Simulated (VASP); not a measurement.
# SnO (P4/nmm) in VASP: further runs

Runs on SnO. Level: PBEsol. Tasks: single point.

Everything below comes from runs of VASP 6.6.1. Logs are shortened: lines on timing, memory, paths and dates and some standing lists are left out, and cuts for length are marked.

### Step 1. The cell of the first run

Symmetry: P4/nmm, No. 129, tetragonal system. Conventional cell: a = 3.775 Å, b = 3.775 Å, c = 4.583 Å, α = 90.00°, β = 90.00°, γ = 90.00°. Within 2.9 Å of Sn (site symmetry 4mm) lie 4 O at 2.21 Å. Within 2.9 Å of O (site symmetry -4m2) lie 4 Sn at 2.21 Å and 4 O at 2.67 Å.

### Step 2. Single point, PBEsol

The input, INCAR:

```
  PREC = Accurate
  ENCUT = 1340
  EDIFF = 1E-6
  ISMEAR = -1
  SIGMA = 0.05
  LREAL = F
  LASPH = T
  NELM = 120
  ALGO = Normal
  ISIF = 2
  LWAVE = F
  LCHARG = F
  GGA = PS
  NBANDS = 28
  GGA_COMPAT = F
```

The input, KPOINTS:

```
regular mesh
0
Gamma
  7 7 6
```

The input, POSCAR:

```
SnO
1.0
    3.7751289791      0.0000000000      0.0000000000
    0.0000000000      3.7751289791      0.0000000000
    0.0000000000      0.0000000000      4.5833285219
Sn O
2 2
Direct
    0.5000000000      0.0000000000      0.7479461064
    0.0000000000      0.5000000000      0.2520538936
    0.0000000000      0.0000000000      0.0000000000
    0.5000000000      0.5000000000      0.0000000000
```

Potentials or basis: VASP PAW PBE potentials, release 64 (Sn_d, O_h).

Launch:

```sh
cat potpaw_PBE.64/Sn_d/POTCAR potpaw_PBE.64/O_h/POTCAR > POTCAR
mpirun -np 1 vasp_std > vasp.out
```

OUTCAR:

```text
PREC = Accurate
   ENCUT = 1340
   EDIFF = 1E-6
   ISMEAR = -1
   LREAL = F
   LASPH = T
   NELM = 120
   ISIF = 2
   GGA = PS

 ion  position               nearest neighbor table
   1  0.500  0.000  0.748-   3 2.21   4 2.21   4 2.21   3 2.21   2 3.51   2 3.51   2 3.51   2 3.51
                             2 3.53   2 3.53   2 3.53   2 3.53
   2  0.000  0.500  0.252-   3 2.21   4 2.21   3 2.21   4 2.21   1 3.51   1 3.51   1 3.51   1 3.51
                             1 3.53   1 3.53   1 3.53   1 3.53
   3  0.000  0.000  0.000-   1 2.21   2 2.21   2 2.21   1 2.21
   4  0.500  0.500  0.000-   1 2.21   2 2.21   1 2.21   2 2.21

  LATTYP: Found a simple tetragonal cell.
 ALAT       =     3.7751289791
 C/A-ratio  =     1.2140852795

  Lattice vectors:

 A1 = (   3.7751289791,   0.0000000000,   0.0000000000)
 A2 = (   0.0000000000,   3.7751289791,   0.0000000000)
 A3 = (   0.0000000000,   0.0000000000,   4.5833285219)

Analysis of symmetry for initial positions (statically):
=====================================================================
 Subroutine PRICEL returns:
 Original cell was already a primitive cell.

 Routine SETGRP: Setting up the symmetry group for a
 simple tetragonal supercell.

 Subroutine GETGRP returns: Found 16 space group operations
 (whereof  8 operations were pure point group operations)
 out of a pool of 16 trial point group operations.

The static configuration has the point symmetry D_2d.
 The point group associated with its full space group is D_4h.

Analysis of symmetry for dynamics (positions and initial velocities):
=====================================================================
 Subroutine PRICEL returns:
 Original cell was already a primitive cell.

 Routine SETGRP: Setting up the symmetry group for a
 simple tetragonal supercell.

 Subroutine GETGRP returns: Found 16 space group operations
 (whereof  8 operations were pure point group operations)
 out of a pool of 16 trial point group operations.

The dynamic configuration has the point symmetry D_2d.
 The point group associated with its full space group is D_4h.

 Subroutine INISYM returns: Found 16 space group operations
 (whereof  8 operations are pure point group operations),
 and found     1 'primitive' translations

----------------------------------------------------------------------------------------

                                     Primitive cell

  volume of cell :      65.3198

  direct lattice vectors                    reciprocal lattice vectors
     3.775128979  0.000000000  0.000000000     0.264891612  0.000000000  0.000000000
     0.000000000  3.775128979  0.000000000     0.000000000  0.264891612  0.000000000
     0.000000000  0.000000000  4.583328522     0.000000000  0.000000000  0.218182047

  length of vectors
     3.775128979  3.775128979  4.583328522     0.264891612  0.264891612  0.218182047

  position of ions in fractional coordinates (direct lattice)
     0.500000000  0.000000000  0.747946106
     0.000000000  0.500000000  0.252053894
     0.000000000  0.000000000  0.000000000
     0.500000000  0.500000000  0.000000000

  ion indices of the primitive-cell ions
   primitive index   ion index
                 1           1
                 2           2
                 3           3
                 4           4

----------------------------------------------------------------------------------------

 KPOINTS: regular mesh

Automatic generation of k-mesh.
 Grid dimensions read from file:
 generate k-points for:    7    7    6

 Generating k-lattice:

  Cartesian coordinates                     Fractional coordinates (reciprocal lattice)
     0.037841659  0.000000000  0.000000000     0.142857143  0.000000000  0.000000000
     0.000000000  0.037841659  0.000000000     0.000000000  0.142857143  0.000000000
     0.000000000  0.000000000  0.036363675     0.000000000  0.000000000  0.166666667

  Length of vectors
     0.037841659  0.037841659  0.036363675

  Shift w.r.t. Gamma in fractional coordinates (k-lattice)
     0.000000000  0.000000000  0.000000000

 Subroutine IBZKPT returns following result:
 ===========================================

 Found     40 irreducible k-points:

 Following reciprocal coordinates:
            Coordinates               Weight
  0.000000  0.000000  0.000000      1.000000
  0.142857  0.000000  0.000000      4.000000
  0.285714  0.000000  0.000000      4.000000
  0.428571  0.000000  0.000000      4.000000
  0.142857  0.142857  0.000000      4.000000
  0.285714  0.142857  0.000000      8.000000
[... 16 lines left out ...]
  0.285714  0.000000  0.333333      8.000000
  0.428571  0.000000  0.333333      8.000000
 [... further k-points ...]
   k-points           NKPTS =     40   k-points in BZ     NKDIM =     40   number of bands    NBANDS=     28
   number of dos      NEDOS =    301   number of ions     NIONS =      4
   total plane-waves  NPLWV = 129024
   dimension x,y,z NGX =    48 NGY =   48 NGZ =   56
   dimension x,y,z NGXF=    96 NGYF=   96 NGZF=  112
   ions per type =               2   2
   NGX,Y,Z   is equivalent  to a cutoff of  21.14, 21.14, 20.31 a.u.
   NGXF,Y,Z  is equivalent  to a cutoff of  42.28, 42.28, 40.62 a.u.
 SYSTEM =  unknown system
   PREC   = accura    normal or accurate (medium, high low for compatibility)
   ISTART =      0    job   : 0-new  1-cont  2-samecut
   ICHARG =      2    charge: 1-file 2-atom 10-const
   ISPIN  =      1    spin polarized calculation?
   LNONCOLLINEAR =      F non collinear calculations
   LSORBIT =      F    spin-orbit coupling
   LASPH  =      T    aspherical Exc in radial PAW
   ENCUT  = 1340.0 eV  98.49 Ry    9.92 a.u.  11.27 11.27 13.68*2*pi/ulx,y,z
   NELM   =    120;   NELMIN=  2; NELMDL= -5     # of ELM steps
   EDIFF  = 0.1E-05   stopping-criterion for ELM
   LREAL  =      F    real-space projection
   EDIFFG = 0.1E-04   stopping-criterion for IOM
   NSW    =      0    number of steps for IOM
   IBRION =     -1    ionic relax: 0-MD 1-quasi-New 2-CG
   NFREE  =      0    steps in history (QN), initial steepest desc. (CG)
   ISIF   =      2    stress and relaxation
   ISYM   =      2    0-nonsym 1-usesym 2-fastsym
   POTIM  = 0.5000    time-step for ionic-motion
   TEBEG  =    0.0;   TEEND  =   0.0 temperature during run
   PSTRESS=    0.0 pullay stress
   NELECT =      40.0000    total number of electrons
   NUPDOWN=      -1.0000    fix difference up-down
   EMIN   =  10.00;   EMAX   =-10.00  energy-range for DOS
   EFERMI =   0.00;   METHOD = LEGACY
   ISMEAR =    -1;   SIGMA  =   0.05  broadening in eV -4-tet -1-fermi 0-gaus
   EFERMI_NEDOS =   21; number of points for ismear=-14 and -15
   IALGO  =     38    algorithm
   IMIX   =      4    mixing-type and parameters
     AMIX     =   0.40;   BMIX     =  1.00
     AMIX_MAG =   1.60;   BMIX_MAG =  1.00
  volume/ion in A,a.u.               =      16.33       110.20
  Fermi-wavevector in a.u.,A,eV,Ry     =   1.390209  2.627113 26.295707  1.932680
  Thomas-Fermi vector in A             =   2.514166
   LORBIT       =      0    0 simple, 1 ext, 2 COOP (PROOUT), +10 PAW based schemes
   GGA     = PS    functional components
   LHFCALC =     F    Hartree Fock is set to
   AEXX    =    0.0000 exact exchange contribution
   IVDW    =     0    specifies the selected vdW correction
   LEPSILON=     F    determine dielectric tensor
   LRPA    =     F    only Hartree local field effects (RPA)
 non-spin polarized calculation
  energy-cutoff  :     1340.00
  volume of cell :       65.32
 maximum number of plane-waves:      7324
 NGX is ok and might be reduce to    48

 number of electron      40.0000000 magnetization

 Free energy of the ion-electron system (eV)
  ---------------------------------------------------
  ext. energy  EPLUGINS =         0.00000000
  ---------------------------------------------------
  free energy    TOTEN  =       -24.20766384 eV

  energy without entropy =      -24.20469733  energy(sigma->0) =      -24.20618058

 E-fermi :   8.1049     XC(G=0): -10.8975

 val. band max:        8.0953663970   @ k =   0.1429   0.0000   0.0000
 cond. band min:       8.1266015928   @ k =   0.0000   0.0000   0.0000
 fundamental gap:      0.0312351958
 Fermi energy:         8.1049192470

 k-point     1 :       0.0000    0.0000    0.0000
  band No.  band energies     occupation
      1     -13.9344      2.00000
      2     -13.4702      2.00000
      3     -13.4702      2.00000
      4     -13.4453      2.00000
      5     -13.4131      2.00000
      6     -13.4089      2.00000
[... 20 lines left out ...]
     27      14.6523      0.00000
     28      14.8970      0.00000

 k-point     2 :       0.1429    0.0000    0.0000
  band No.  band energies     occupation
      1     -13.9222      2.00000
      2     -13.4661      2.00000
      3     -13.4623      2.00000
      4     -13.4537      2.00000
      5     -13.4113      2.00000
      6     -13.4089      2.00000
[... 20 lines left out ...]
     27      14.8181      0.00000
     28      16.4528      0.00000

 k-point     3 :       0.2857    0.0000    0.0000
  band No.  band energies     occupation
      1     -13.8886      2.00000
      2     -13.6029      2.00000
      3     -13.4528      2.00000
      4     -13.4407      2.00000
      5     -13.4141      2.00000
      6     -13.4073      2.00000
[... 20 lines left out ...]
     27      15.1752      0.00000
     28      18.5712      0.00000

 k-point     4 :       0.4286    0.0000    0.0000
  band No.  band energies     occupation
      1     -13.8326      2.00000
      2     -13.7407      2.00000
      3     -13.4330      2.00000
      4     -13.4163      2.00000
      5     -13.4129      2.00000
      6     -13.4028      2.00000
[... 578 lines left out ...]
     27      16.2727      0.00000
     28      16.7865      0.00000

 k-point    23 :       0.2857    0.0000    0.3333
  band No.  band energies     occupation
      1     -13.8840      2.00000
      2     -13.6475      2.00000
      3     -13.4586      2.00000
      4     -13.4227      2.00000
      5     -13.4195      2.00000
      6     -13.4174      2.00000
[... 20 lines left out ...]
     27      16.5758      0.00000
     28      18.3727      0.00000

 k-point    24 :       0.4286    0.0000    0.3333
  band No.  band energies     occupation
      1     -13.8475      2.00000
      2     -13.7730      2.00000
      3     -13.4600      2.00000
      4     -13.4464      2.00000
      5     -13.4119      2.00000
      6     -13.4089      2.00000
[... 20 lines left out ...]
     27      16.9492      0.00000
     28      17.6508      0.00000

 [... further k-points ...]

------------------------ aborting loop because EDIFF is reached ----------------------------------------

  FORCE on cell =-STRESS in cart. coord.  units (eV):
  Direction    XX          YY          ZZ          XY          YZ          ZX
  --------------------------------------------------------------------------------------
  -------------------------------------------------------------------------------------
  Total        0.9068440      0.9068440      0.9182832      0.0000000     -0.0000000      0.0000000
  in kB       22.2432668     22.2432668     22.5238517      0.0000000     -0.0000000      0.0000000
  external PRESSURE =      22.3367951 kB  Pullay stress =       0.0000000 kB

 VOLUME and BASIS-vectors are now :
 -----------------------------------------------------------------------------
  energy-cutoff  :     1340.00
  volume of cell :       65.32
      direct lattice vectors                 reciprocal lattice vectors
     3.775128979  0.000000000  0.000000000     0.264891612  0.000000000  0.000000000
     0.000000000  3.775128979  0.000000000     0.000000000  0.264891612  0.000000000
     0.000000000  0.000000000  4.583328522     0.000000000  0.000000000  0.218182047

 POSITION                                       TOTAL-FORCE (eV/Angst)
 -----------------------------------------------------------------------------------
      1.88756      0.00000      3.42808        -0.000000      0.000000     -0.080119
      0.00000      1.88756      1.15525        -0.000000      0.000000      0.080119
      0.00000      0.00000      0.00000        -0.000000      0.000000      0.000000
      1.88756      1.88756      0.00000         0.000000      0.000000      0.000000
 -----------------------------------------------------------------------------------
    total drift:                                0.000000      0.000000      0.000000

  FREE ENERGIE OF THE ION-ELECTRON SYSTEM (eV)
  ---------------------------------------------------
  free  energy   TOTEN  =       -24.2076638377 eV

  energy  without entropy=      -24.2046973301  energy(sigma->0) =      -24.20618058
```

Wall time 2.3 min (1 thread of Intel Xeon 6975P-C (Granite Rapids), shared host); peak memory 0.49 GiB.

What came out:

| Property | Result |
| --- | --- |
| Free energy | -24.2077 eV |
| Pressure | 2.2 GPa |
| Largest force | 0.080 eV/Å |
| Band gap on the k mesh | zero (bands 20 and 21 overlap by 0.16 eV) |

Forces in eV/Å, atoms in the order of the input:
```
Sn   0.000  0.000 -0.080
Sn   0.000  0.000  0.080
O    0.000  0.000  0.000
O    0.000  0.000  0.000
```

Caveat: semilocal functionals underestimate gaps, and a narrow one can read as zero; the PAW data sets were made with another functional, which shifts forces and pressure a little; spin-orbit coupling is left out, which moves the levels of the heavy elements.

### Step 3. Single point, PBEsol, non-collinear spin, zero start, spin-orbit coupling

This run uses another cell than the first one, of 18.84 Å³/atom.

The input, INCAR:

```
PREC = Accurate
ENCUT = 520
EDIFF = 1E-6
ISMEAR = -1
SIGMA = 0.05
LREAL = F
LASPH = T
NELM = 150
ALGO = Normal
ISIF = 2
LWAVE = F
LCHARG = F
MAGMOM = 0 0 0 0 0 0 0 0 0 0 0 0
LORBIT = 11
LSORBIT = T
GGA_COMPAT = F
LORBMOM = T
GGA = PS
NBANDS = 54
```

The input, KPOINTS:

```
Automatic mesh
0
Gamma
  7 7 6
```

The input, POSCAR:

```
SnO
1.0
    3.8884925471      0.0000000000      0.0000000000
    0.0000000000      3.8884925471      0.0000000000
    0.0000000000      0.0000000000      4.9827594627
Sn O
2 2
Direct
    0.5000000000      0.0000000000      0.7646261400
    0.0000000000      0.5000000000      0.2353738600
    0.0000000000      0.0000000000      0.0000000000
    0.5000000000      0.5000000000      0.0000000000
```

Potentials or basis: VASP PAW PBE potentials, release 64 (Sn_d, O).

Launch:

```sh
cat potpaw_PBE.64/Sn_d/POTCAR potpaw_PBE.64/O/POTCAR > POTCAR
mpirun -np 1 vasp_ncl > vasp.out
```

It took 3.6 min on 1 thread of Intel Xeon Platinum 8488C (Sapphire Rapids), shared host; peak memory 0.46 GiB.

Results (log left out):

| Item | Value |
| --- | --- |
| Free energy | -24.2122 eV |
| Pressure | -5.1 GPa |
| Largest force | 0.588 eV/Å |
| Net moment | 0.00 μB per cell |
| Valence electrons inside the program's atomic spheres | Sn 12.07; O 4.96 |

Forces in eV/Å, atoms in the order of the input:
```
Sn   0.000  0.000  0.588
Sn   0.000  0.000 -0.588
O    0.000  0.000  0.000
O    0.000  0.000  0.000
```

Stress tensor (GPa, compression positive):
```
-5.49  0.00  0.00
 0.00 -5.49  0.00
 0.00  0.00 -4.41
```

Moments on the atoms (μB; x, y, z):
```
Sn  0.00 0.00 0.00
Sn  0.00 0.00 0.00
O   0.00 0.00 0.00
O   0.00 0.00 0.00
```

Caveat: the cell stands under tension; the PAW data sets were made with another functional, which shifts forces and pressure a little.

The gap in the log of VASP goes by the Fermi energy; the results here count the filled bands.